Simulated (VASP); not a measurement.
Here is a VASP 6.6.1 calculation.

Contents of INCAR:

```
PREC     = Accurate       # precision mode
ENCUT    = 600            # plane-wave cutoff, eV
EDIFF    = 1E-8           # SCF threshold, eV
ISMEAR   = -1             # smearing method
SIGMA    = 0.05           # smearing width, eV
LREAL    = False          # projectors in reciprocal space
LASPH    = True           # aspherical terms in the spheres
NELM     = 60             # most SCF steps
ALGO     = Normal         # electronic algorithm
ISIF     = 3              # what is computed and relaxed
LWAVE    = False          # write WAVECAR
LCHARG   = False          # write CHGCAR
GGA      = CA             # functional
NBANDS   = 8              # bands
IBRION   = 6              # ionic algorithm
NFREE    = 2            
POTIM    = 0.015          # step
NSW      = 1              # ionic steps
```

The input KPOINTS:

```
regular mesh
0
Gamma
  9 9 9
```

The input POSCAR:

```
Sb
1.0
   -1.5765401831      1.5765401831      2.7119384313
    1.5765401831     -1.5765401831      2.7119384313
    1.5765401831      1.5765401831     -2.7119384313
Sb
1
Direct
    0.0000000000      0.0000000000      0.0000000000
```

Potentials or basis: VASP PAW LDA potentials, release 64 (Sb).

The run is started by

```sh
$ cat potpaw_LDA.64/Sb/POTCAR > POTCAR
$ mpirun -np 1 vasp_std > vasp.out
```

Problem. Predict the Voigt bulk modulus.

Solution. 61 GPa.

Clamped-ion elastic tensor (GPa):
```
139  12  47   0   0   0
 12 139  47   0   0   0
 47  47  59   0   0   0
  0   0   0 -11   0   0
  0   0   0   0 -11   0
  0   0   0   0   0 -14
```

On the elastic constants: the pressures along x, y and z are −2.6, −2.6 and −1.4 GPa, from the first "in kB" line of OUTCAR. With IBRION = 6, VASP's tables follow a convention in which the nine constants of the upper-left block (C11, C12, …, C33) lack the cell's pressure, while stability, moduli and sound speeds follow from the slopes of stress against strain, which include it. So each of those nine had the mean of the pressures along its two axes added, and the others, such as C44, are unchanged. For a stress that isn't hydrostatic this is approximate, and the constants may still be off by about 1.3 GPa. That makes C11 139 GPa in place of 142, and the Voigt bulk modulus 61 GPa in place of 63.

Caveat: the cell is under stress, which shifts elastic constants; the elastic tensor has a negative eigenvalue, so either the cell is unstable as it stands or the mesh is too thin.

Timing: the LDA elastic-constant run behind this took 5.7 min on one MPI rank of Intel Xeon 8259CL. The host was shared with other jobs, which can slow a run.
